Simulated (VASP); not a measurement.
Input of a VASP 6.6.1 run:

File INCAR:

```
SYSTEM = BiB2Sb
  PREC = Accurate
  ENCUT = 520
  EDIFF = 1E-6
  ISMEAR = -1
  SIGMA = 0.02
  LREAL = .FALSE.
  LASPH = .TRUE.
  NELM = 100
  ALGO = Fast
  ISIF = 2
  LWAVE = .FALSE.
  LCHARG = .FALSE.
  GGA = PE
  NBANDS = 21
```

The input KPOINTS:

```
Automatic mesh
0
G
  8 8 8
  0 0 0
```

The input POSCAR:

```
BiB2Sb
1.0
    1.9156212965      1.1059844712      6.2638129041
   -1.9156212965      1.1059844712      6.2638129041
    0.0000000000     -2.2119689424      6.2638129041
Sb Bi B
1 1 2
Direct
    0.0004076771      0.0004076771      0.0004076771
    0.4996230144      0.4996230144      0.4996230144
    0.6281418160      0.6281418160      0.6281418160
    0.1218274925      0.1218274925      0.1218274925
```

Potentials or basis: VASP PAW PBE potentials, release 64 (Sb, Bi_d, B).

Run with:

```console
$ cat potpaw_PBE.64/Sb/POTCAR potpaw_PBE.64/Bi_d/POTCAR potpaw_PBE.64/B/POTCAR > POTCAR
$ mpirun -np 1 vasp_std > vasp.out
```

**Question.** Estimate the largest force.

**Answer.** 0.032 eV/Å.

**Question.** Estimate the pressure.

**Answer.** -1.1 GPa.

**Question.** Predict the band gap on the k mesh.

**Answer.** 0.54 eV (least direct gap 0.73 eV).

Forces in eV/Å, atoms in the order of the input:
```
Sb   0.000  0.000 -0.027
Bi   0.000  0.000  0.018
B    0.000  0.000 -0.023
B    0.000  0.000  0.032
```

Caveat: the cell differs from its parent crystal (strain +1.0%); spin-orbit coupling is left out, which moves the levels of the heavy elements. A k mesh can miss the band edges.

The PBE single point behind this (4 atoms in its input) needed 4.8 min of wall time on one MPI rank of Intel Xeon Platinum 8559C (Emerald Rapids). The host was shared, so the time is rough.
